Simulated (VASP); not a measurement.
# Mg5SiN2 (Cmcm) in VASP: a series of runs

Mg5SiN2 is run at these levels: PBE; tasks: single point, relaxation of cell and atoms.

All numbers are computed with VASP 6.6.1; they aren't measurements. Logs are shortened: lines on timing, memory, paths and dates and some standing lists are left out, and cuts for length are marked.

## (1) The cell of the first run

It takes space group Cmcm (No. 63, orthorhombic). The conventional cell has a = 3.667 Å, b = 11.264 Å, c = 13.703 Å, α = 90.00°, β = 90.00°, γ = 90.00°. Within 2.7 Å of Mg (site symmetry m) lie 2 N at 2.05 to 2.09 Å and 1 Si at 2.60 Å and 1 Mg at 2.61 Å. Mg (site symmetry m) has 3 N at 2.06 to 2.25 Å and 3 Mg at 2.77 to 2.92 Å and 1 Si at 2.90 Å within 3.0 Å. Mg (site symmetry m2m) has 3 Si at 2.73 to 3.61 Å and 2 N at 2.95 Å and 8 Mg at 3.09 to 3.67 Å within 3.7 Å. Si (site symmetry m2m) has 6 Mg at 2.60 to 2.90 Å within 3.4 Å. N (site symmetry m) has 5 Mg at 2.05 to 2.25 Å within 2.7 Å.

## (2) Single point, PBE

INCAR reads:

```
SYSTEM = Mg5SiN2
PREC = Accurate
ENCUT = 520
EDIFF = 1E-6
ISMEAR = 0
SIGMA = 0.15
LREAL = Auto
LASPH = .True.
NELM = 100
ALGO = Normal
ISIF = 2
LWAVE = .False.
LCHARG = .True.
GGA = PE
LELF = .True.
LVHAR = .True.
NBANDS = 38
```

KPOINTS reads:

```
Automatic mesh
0
Gamma
  3 3 1
  0 0 0
```

POSCAR reads:

```
Mg5SiN2
1.0
    1.8337068687     -5.6318239909      0.0000000000
    1.8337068687      5.6318239909      0.0000000000
    0.0000000000      0.0000000000     13.7031658299
Mg Si N
10 2 4
Direct
    0.9673297800      0.0326702200      0.9086962131
    0.9673297800      0.0326702200      0.5913037869
    0.7095888006      0.2904111994      0.9317476837
    0.7095888006      0.2904111994      0.5682523163
    0.0326702200      0.9673297800      0.4086962131
    0.0326702200      0.9673297800      0.0913037869
    0.2904111994      0.7095888006      0.4317476837
    0.2904111994      0.7095888006      0.0682523163
    0.1620926903      0.8379073097      0.7500000000
    0.8379073097      0.1620926903      0.2500000000
    0.8414244690      0.1585755310      0.7500000000
    0.1585755310      0.8414244690      0.2500000000
    0.1359498668      0.8640501332      0.9642610501
    0.1359498668      0.8640501332      0.5357389499
    0.8640501332      0.1359498668      0.4642610501
    0.8640501332      0.1359498668      0.0357389499
```

Potentials or basis: VASP PAW PBE potentials, release 64 (Mg, Si, N).

Launch:

```sh
> cat potpaw_PBE.64/Mg/POTCAR potpaw_PBE.64/Si/POTCAR potpaw_PBE.64/N/POTCAR > POTCAR
> mpirun -np 1 vasp_std > vasp.out
```

OUTCAR:

```text
SYSTEM = Mg5SiN2
   PREC = Accurate
   ENCUT = 520
   EDIFF = 1E-6
   ISMEAR = 0
   LREAL = Auto
   LASPH = .True.
   NELM = 100
   ISIF = 2
   GGA = PE

 ion  position               nearest neighbor table
   1  0.967  0.033  0.909-  13 2.05  16 2.09  11 2.60   6 2.61   3 2.92   9 3.09   3 3.30   3 3.30
                             8 3.48   8 3.48
   2  0.967  0.033  0.591-  14 2.05  15 2.09  11 2.60   5 2.61   4 2.92   9 3.09   4 3.30   4 3.30
                             7 3.48   7 3.48
   3  0.710  0.290  0.932-  13 2.06  13 2.06  16 2.25   8 2.77   8 2.77  11 2.90   1 2.92   9 3.14
                             9 3.14   1 3.30   1 3.30   6 3.48   6 3.48
   4  0.710  0.290  0.568-  14 2.06  14 2.06  15 2.25   7 2.77   7 2.77  11 2.90   2 2.92   9 3.14
                             9 3.14   2 3.30   2 3.30   5 3.48   5 3.48
   5  0.033  0.967  0.409-  15 2.05  14 2.09  12 2.60   2 2.61   7 2.92  10 3.09   7 3.30   7 3.30
                             4 3.48   4 3.48
   6  0.033  0.967  0.091-  16 2.05  13 2.09  12 2.60   1 2.61   8 2.92  10 3.09   8 3.30   8 3.30
                             3 3.48   3 3.48
   7  0.290  0.710  0.432-  15 2.06  15 2.06  14 2.25   4 2.77   4 2.77  12 2.90   5 2.92  10 3.14
                            10 3.14   5 3.30   5 3.30   2 3.48   2 3.48
   8  0.290  0.710  0.068-  16 2.06  16 2.06  13 2.25   3 2.77   3 2.77  12 2.90   6 2.92  10 3.14
                            10 3.14   6 3.30   6 3.30   1 3.48   1 3.48
   9  0.162  0.838  0.750-  11 2.73  11 2.73   2 3.09   1 3.09   3 3.14   3 3.14   4 3.14   4 3.14

  10  0.838  0.162  0.250-  12 2.73  12 2.73   6 3.09   5 3.09   7 3.14   7 3.14   8 3.14   8 3.14

  11  0.841  0.159  0.750-   1 2.60   2 2.60   9 2.73   9 2.73   4 2.90   3 2.90
  12  0.159  0.841  0.250-   5 2.60   6 2.60  10 2.73  10 2.73   8 2.90   7 2.90
  13  0.136  0.864  0.964-   1 2.05   3 2.06   3 2.06   6 2.09   8 2.25
  14  0.136  0.864  0.536-   2 2.05   4 2.06   4 2.06   5 2.09   7 2.25
  15  0.864  0.136  0.464-   5 2.05   7 2.06   7 2.06   2 2.09   4 2.25
  16  0.864  0.136  0.036-   6 2.05   8 2.06   8 2.06   1 2.09   3 2.25

  LATTYP: Found a base centered orthorhombic cell.
 ALAT       =     3.6674137374
 B/A-ratio  =     3.0712782327
 C/A-ratio  =     3.7364657525

  Lattice vectors:

 A1 = (   1.8337068687,  -5.6318239909,   0.0000000000)
 A2 = (   1.8337068687,   5.6318239909,   0.0000000000)
 A3 = (   0.0000000000,   0.0000000000,  13.7031658299)

Analysis of symmetry for initial positions (statically):
=====================================================================
 Subroutine PRICEL returns:
 Original cell was already a primitive cell.

 Routine SETGRP: Setting up the symmetry group for a
 base centered orthorhombic supercell.

 Subroutine GETGRP returns: Found  8 space group operations
 (whereof  4 operations were pure point group operations)
 out of a pool of  8 trial point group operations.

The static configuration has the point symmetry C_2h.
 The point group associated with its full space group is D_2h.

Analysis of symmetry for dynamics (positions and initial velocities):
=====================================================================
 Subroutine PRICEL returns:
 Original cell was already a primitive cell.

 Routine SETGRP: Setting up the symmetry group for a
 base centered orthorhombic supercell.

 Subroutine GETGRP returns: Found  8 space group operations
 (whereof  4 operations were pure point group operations)
 out of a pool of  8 trial point group operations.

The dynamic configuration has the point symmetry C_2h.
 The point group associated with its full space group is D_2h.

 Subroutine INISYM returns: Found  8 space group operations
 (whereof  4 operations are pure point group operations),
 and found     1 'primitive' translations

----------------------------------------------------------------------------------------

                                     Primitive cell

  volume of cell :     283.0283

  direct lattice vectors                    reciprocal lattice vectors
     1.833706869 -5.631823991  0.000000000     0.272671717 -0.088781184  0.000000000
     1.833706869  5.631823991  0.000000000     0.272671717  0.088781184  0.000000000
     0.000000000  0.000000000 13.703165830     0.000000000  0.000000000  0.072975837

  length of vectors
     5.922830602  5.922830602 13.703165830     0.286761161  0.286761161  0.072975837

  position of ions in fractional coordinates (direct lattice)
     0.967329780  0.032670220  0.908696213
     0.967329780  0.032670220  0.591303787
     0.709588801  0.290411199  0.931747684
     0.709588801  0.290411199  0.568252316
     0.032670220  0.967329780  0.408696213
     0.032670220  0.967329780  0.091303787
[... 8 lines left out ...]
     0.864050133  0.135949867  0.464261050
     0.864050133  0.135949867  0.035738950

  ion indices of the primitive-cell ions
   primitive index   ion index
                 1           1
[... 71 lines left out ...]
   NUPDOWN=      -1.0000    fix difference up-down
   EMIN   =  10.00;   EMAX   =-10.00  energy-range for DOS
   EFERMI =   0.00;   METHOD = LEGACY
   ISMEAR =     0;   SIGMA  =   0.15  broadening in eV -4-tet -1-fermi 0-gaus
   EFERMI_NEDOS =   21; number of points for ismear=-14 and -15
   IALGO  =     38    algorithm
   IMIX   =      4    mixing-type and parameters
     AMIX     =   0.40;   BMIX     =  1.00
     AMIX_MAG =   1.60;   BMIX_MAG =  1.00
  volume/ion in A,a.u.               =      17.69       119.37
  Fermi-wavevector in a.u.,A,eV,Ry     =   0.906175  1.712422 11.172460  0.821153
  Thomas-Fermi vector in A             =   2.029831
   LORBIT       =      0    0 simple, 1 ext, 2 COOP (PROOUT), +10 PAW based schemes
   GGA     = PE    functional components
   LHFCALC =     F    Hartree Fock is set to
   AEXX    =    0.0000 exact exchange contribution
   IVDW    =     0    specifies the selected vdW correction
   LEPSILON=     F    determine dielectric tensor
   LRPA    =     F    only Hartree local field effects (RPA)
 non-spin polarized calculation
 Gauss-broadening in eV      SIGMA  =   0.15
  energy-cutoff  :      520.00
  volume of cell :      283.03
 maximum number of plane-waves:      7639
 NGX is ok and might be reduce to    48

 number of electron      48.0000000 magnetization

 Free energy of the ion-electron system (eV)
  ---------------------------------------------------
  ext. energy  EPLUGINS =         0.00000000
  ---------------------------------------------------
  free energy    TOTEN  =       -64.15712312 eV

  energy without entropy =      -64.10463204  energy(sigma->0) =      -64.13087758

 E-fermi :   3.6931     XC(G=0):  -8.9143

 val. band max:        3.5989488535   @ k =   0.3333  -0.0000   0.0000
 cond. band min:       3.7927891336   @ k =   0.3333  -0.0000   0.0000
 fundamental gap:      0.1938402801
 Fermi energy:         3.6931395467

 k-point     1 :       0.0000    0.0000    0.0000
  band No.  band energies     occupation
      1     -10.6706      2.00000
      2     -10.6592      2.00000
      3      -9.8489      2.00000
      4      -9.8421      2.00000
      5      -5.0149      2.00000
      6      -4.8397      2.00000
[... 28 lines left out ...]
     35       8.1294      0.00000
     36       8.5916      0.00000

 k-point     2 :       0.3333   -0.0000    0.0000
  band No.  band energies     occupation
      1     -10.3190      2.00000
      2     -10.3120      2.00000
      3      -9.8297      2.00000
      4      -9.8255      2.00000
      5      -4.1615      2.00000
      6      -4.0426      2.00000
[... 28 lines left out ...]
     35       7.2419      0.00000
     36       7.5231      0.00000

 k-point     3 :       0.3333    0.3333    0.0000
  band No.  band energies     occupation
      1     -10.1040      2.00000
      2     -10.0991      2.00000
      3     -10.0605      2.00000
      4     -10.0550      2.00000
      5      -4.0095      2.00000
      6      -3.9806      2.00000
[... 28 lines left out ...]
     35       7.3077      0.00000
     36       7.3804      0.00000

 k-point     4 :      -0.3333    0.3333    0.0000
  band No.  band energies     occupation
      1     -10.4930      2.00000
      2     -10.4834      2.00000
      3     -10.0608      2.00000
      4     -10.0543      2.00000
      5      -4.8654      2.00000
      6      -4.7316      2.00000
[... 28 lines left out ...]
     35       8.0943      0.00000
     36       8.2268      0.00000
 [bands above 36 left out]

------------------------ aborting loop because EDIFF is reached ----------------------------------------

  FORCE on cell =-STRESS in cart. coord.  units (eV):
  Direction    XX          YY          ZZ          XY          YZ          ZX
  --------------------------------------------------------------------------------------
  -------------------------------------------------------------------------------------
  Total       -0.2720602     -0.4211143     -0.1881223      0.0000000      0.0000000      0.0000000
  in kB       -1.5400886     -2.3838595     -1.0649300      0.0000000      0.0000000      0.0000000
  external PRESSURE =      -1.6629593 kB  Pullay stress =       0.0000000 kB

 VOLUME and BASIS-vectors are now :
 -----------------------------------------------------------------------------
  energy-cutoff  :      520.00
  volume of cell :      283.03
      direct lattice vectors                 reciprocal lattice vectors
     1.833706869 -5.631823991  0.000000000     0.272671717 -0.088781184  0.000000000
     1.833706869  5.631823991  0.000000000     0.272671717  0.088781184  0.000000000
     0.000000000  0.000000000 13.703165830     0.000000000  0.000000000  0.072975837

 POSITION                                       TOTAL-FORCE (eV/Angst)
 -----------------------------------------------------------------------------------
      1.83371     -5.26384     12.45201         0.000000     -0.013844     -0.048339
      1.83371     -5.26384      8.10273         0.000000     -0.013844      0.048339
      1.83371     -2.36073     12.76789         0.000000     -0.026907      0.090221
      1.83371     -2.36073      7.78686         0.000000     -0.026907     -0.090221
      1.83371      5.26384      5.60043         0.000000      0.013844     -0.048339
      1.83371      5.26384      1.25115         0.000000      0.013844      0.048339
[... 8 lines left out ...]
      1.83371     -4.10053      6.36185         0.000000      0.048908     -0.013019
      1.83371     -4.10053      0.48974         0.000000      0.048908      0.013019
 -----------------------------------------------------------------------------------
    total drift:                                0.000000      0.000000      0.000000

  FREE ENERGIE OF THE ION-ELECTRON SYSTEM (eV)
  ---------------------------------------------------
  free  energy   TOTEN  =       -64.1571231246 eV

  energy  without entropy=      -64.1046320421  energy(sigma->0) =      -64.13087758
```

It took 5.4 min on 1 thread of Intel Xeon 8259CL, shared host; peak memory 0.53 GiB.

What came out:

```yaml
Free_energy: -64.1571 eV
Pressure: -0.2 GPa
Largest_force: 0.094 eV/Å
Band_gap_on_the_k_mesh: zero (bands 24 and 25 overlap by 0.58 eV)
```

Forces in eV/Å, atoms in the order of the input:
```
Mg   0.000 -0.014 -0.048
Mg   0.000 -0.014  0.048
Mg   0.000 -0.027  0.090
Mg   0.000 -0.027 -0.090
Mg   0.000  0.014 -0.048
Mg   0.000  0.014  0.048
Mg   0.000  0.027  0.090
Mg   0.000  0.027 -0.090
Mg   0.000  0.021  0.000
Mg   0.000 -0.021  0.000
Si   0.000  0.040  0.000
Si   0.000 -0.040  0.000
N    0.000 -0.049 -0.013
N    0.000 -0.049  0.013
N    0.000  0.049 -0.013
N    0.000  0.049  0.013
```

Caveat: the k points lie up to 0.60 Å⁻¹ apart, too coarse for converged energies and pressures of a metal.

## (3) Relaxation of cell and atoms, PBE

This run uses another cell than the first one, of 14.42 Å³/atom.

INCAR reads:

```
SYSTEM = Mg5SiN2
ALGO = Normal ; EDIFF = 1E-6
EDIFFG = -0.08 ; ENCUT = 600
GGA = PE ; IBRION = 2
ISIF = 3 ; ISMEAR = 0
LASPH = .True. ; LCHARG = .False.
LREAL = Auto ; LWAVE = .False.
NELM = 80 ; NSW = 36
PREC = Accurate ; SIGMA = 0.15
```

KPOINTS reads:

```
k-points
0
Gamma
  3 3 1
  0 0 0
```

POSCAR reads:

```
Mg5SiN2
1.0
    2.0150000000     -5.2900000000      0.0000000000
    2.0150000000      5.2900000000      0.0000000000
    0.0000000000      0.0000000000     10.8200000000
Mg Si N
10 2 4
Direct
    0.9520000000      0.0480000000      0.8830000000
    0.9520000000      0.0480000000      0.6170000000
    0.6880000000      0.3120000000      0.9300000000
    0.6880000000      0.3120000000      0.5700000000
    0.0480000000      0.9520000000      0.3830000000
    0.0480000000      0.9520000000      0.1170000000
    0.3120000000      0.6880000000      0.4300000000
    0.3120000000      0.6880000000      0.0700000000
    0.2400000000      0.7600000000      0.7500000000
    0.7600000000      0.2400000000      0.2500000000
    0.8100000000      0.1900000000      0.7500000000
    0.1900000000      0.8100000000      0.2500000000
    0.1350000000      0.8650000000      0.9400000000
    0.1350000000      0.8650000000      0.5600000000
    0.8650000000      0.1350000000      0.4400000000
    0.8650000000      0.1350000000      0.0600000000
```

Potentials or basis: VASP PAW PBE potentials, release 64 (Mg, Si, N).

Launch:

```sh
> cat potpaw_PBE.64/Mg/POTCAR potpaw_PBE.64/Si/POTCAR potpaw_PBE.64/N/POTCAR > POTCAR
> mpirun -np 1 vasp_std > vasp.out
```

Run time: 49 min. Hardware: 1 thread of Intel Xeon 8259CL, shared host; peak memory 0.54 GiB.

Results (log left out):

```
Free energy                           : -64.1053 eV
Relaxed volume                        : 17.59 Å³/atom
Relaxed cell                          : a = 5.934 Å, b = 5.934 Å, c = 13.494 Å, α = 90.00°, β = 90.00°, γ = 143.68°
Space group after relaxing (to 0.1 Å) : Cmcm (No. 63)
Energy gained by relaxing             : 570.7 meV/atom
Ionic steps                           : 21
Pressure after relaxing               : -0.1 GPa
Largest force after relaxing          : 0.067 eV/Å
Band gap on the k mesh                : zero (bands 24 and 25 overlap by 0.59 eV)
```

Forces in eV/Å, atoms in the order of the input:
```
Mg   0.000 -0.008  0.047
Mg   0.000 -0.008 -0.047
Mg   0.000 -0.013 -0.041
Mg   0.000 -0.013  0.041
Mg   0.000  0.008  0.047
Mg   0.000  0.008 -0.047
Mg   0.000  0.013 -0.041
Mg   0.000  0.013  0.041
Mg   0.000 -0.067  0.000
Mg   0.000  0.067  0.000
Si   0.000 -0.064  0.000
Si   0.000  0.064  0.000
N    0.000  0.006  0.016
N    0.000  0.006 -0.016
N    0.000 -0.006  0.016
N    0.000 -0.006 -0.016
```

Stress tensor (GPa, compression positive):
```
-0.31  0.00  0.00
 0.00 -0.12  0.00
 0.00  0.00  0.08
```

The path:
| step | energy change (eV) | largest force (eV/Å) | pressure (GPa) | volume (Å³) |
| --- | --- | --- | --- | --- |
| 1 | 0.0000 | 5.3476 | 27.59 | 230.67 |
| 2 | -6.2015 | 1.6103 | -4.43 | 323.83 |
| 3 | -6.8091 | 1.6368 | 0.24 | 295.01 |
| 4 | -7.3326 | 1.1557 | -1.13 | 298.96 |
| 5 | -7.5023 | 0.7622 | -2.14 | 302.95 |
| 6 | -7.9074 | 0.5209 | -0.65 | 294.97 |
| 7 | -8.0805 | 0.4024 | 1.37 | 286.22 |
| 8 | -8.2543 | 0.3553 | -0.09 | 290.96 |
| 9 | -8.2812 | 0.6001 | -0.94 | 294.17 |
| 10 | -8.4046 | 0.5067 | -0.87 | 293.27 |
| 11 | -8.5674 | 0.7388 | -0.87 | 291.31 |
| 12 | -8.8547 | 0.8400 | -1.12 | 286.06 |
| 13 | -8.8431 | 0.8953 | -1.05 | 287.87 |
| 14 | -8.8617 | 0.8704 | -1.09 | 286.97 |
| 15 | -8.9816 | 0.6322 | -0.71 | 283.51 |
| 16 | -9.0040 | 0.4846 | -0.44 | 281.26 |
| 17 | -9.0619 | 0.4397 | -0.13 | 280.62 |
| 18 | -9.1010 | 0.3660 | 0.43 | 279.48 |
| 19 | -9.1169 | 0.2581 | 0.04 | 280.86 |
| 20 | -9.1239 | 0.1172 | -0.43 | 282.59 |
| 21 | -9.1319 | 0.0668 | -0.12 | 281.44 |

Final structure:
```
Mg Si N
1.0
     1.84954   -5.63827    0.00000
     1.84954    5.63827    0.00000
     0.00000    0.00000   13.49435
Mg Si N
10 2 4
Cartesian
  1.8495 -5.2546 12.2417
  1.8495 -5.2546 7.9998
  1.8495 -2.3479 12.5903
  1.8495 -2.3479 7.6512
  1.8495 5.2546 5.4946
  1.8495 5.2546 1.2526
  1.8495 2.3479 5.8431
  1.8495 2.3479 0.9040
  1.8495 3.8560 10.1208
  1.8495 -3.8560 3.3736
  1.8495 -3.7724 10.1208
  1.8495 3.7724 3.3736
  1.8495 4.1072 12.9881
  1.8495 4.1072 7.2534
  1.8495 -4.1072 6.2410
  1.8495 -4.1072 0.5062
```

Levels at points of the mesh, in eV from the Fermi level:
```
           k point  band 22  band 23  band 24  band 25  band 26  band 27
(0.00, 0.00, 0.00)    -1.44    -1.33    -1.26     0.81     1.05     1.29
```

Caveat: the k points lie up to 0.60 Å⁻¹ apart in the final cell, too coarse for converged energies and pressures of a metal; the volume moved by over 15 % at a fixed basis, so the end points are rough; the relaxation stopped at a loose force limit of 0.08 eV/Å, so its end isn't a converged minimum.

The gap in the log of VASP goes by the Fermi energy; the results here count the filled bands.